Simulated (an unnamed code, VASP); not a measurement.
**Two plane-wave programs on Ba**

The input INCAR:

```
PREC = Accurate
ENCUT = 520
EDIFF = 1E-6
ISMEAR = 0
SIGMA = 0.15
LREAL = False
LASPH = True
NELM = 80
ALGO = Fast
ISIF = 2
LWAVE = False
LCHARG = False
GGA = PS
NBANDS = 17
```

Contents of KPOINTS:

```
Automatic mesh
0
Gamma
  9 9 12
```

POSCAR

```
Ba
1.0
    6.9960670735      0.0000000000      0.0000000000
   -3.4980335368      6.0587718122      0.0000000000
    0.0000000000      0.0000000000      3.7921117435
Ba
2
Direct
    0.3333333333      0.6666666667      0.5000000000
    0.6666666667      0.3333333333      0.5000000000
```

Input for the unnamed code:

```yaml
crystal:
  lattice:
    - [6.9960670735, 0.0, 0.0]
    - [-3.4980335368, 6.0587718122, 0.0]
    - [0.0, 0.0, 3.7921117435]
  atoms:
    - { symbol: Ba, position: [0.3333333333, 0.6666666667, 0.5] }
    - { symbol: Ba, position: [0.6666666667, 0.3333333333, 0.5] }
basis:
  ecutwfc: 420
kpoints:
  mp_grid: { grid: [9, 9, 12] }
hamiltonian:
  xc: pbesol
scf:
  occupations: { method: gaussian, width: 0.15 }
output:
  forces: true
  stress: true
  eigenvalues: true
```

Change from the starting cell: strain +0.000 along x and y, -0.030 along z, atoms carried along.

Alike in both runs: task single point; functional PBEsol; k mesh 9 × 9 × 12; occupations gaussian, width 0.15 eV; no spin polarisation.

```csv
,VASP,unnamed code
version,VASP 6.6.1,unnamed code
potentials or method,"VASP PAW PBE potentials, release 64 (Ba_sv)","scalar-relativistic, plane waves, PAW"
plane-wave cutoff (eV),520,420
valence electrons in the cell,20,20
```

The unnamed code gave:

* gap on the k mesh at the Fermi level (eV): none
* pressure (GPa): -0.1
* traceless stress, the component that is largest in VASP (GPa): 0.25

Q: What did VASP give for the same quantities?

A: gap on the k mesh at the Fermi level (eV): none; pressure (GPa): -0.1; traceless stress, the component that is largest in VASP (GPa): 0.29.

VASP's potentials were made for PBE, not for PBEsol. A gap of «none» marks a metal or a gap that the smearing closes.

Neither program's run includes spin-orbit coupling.
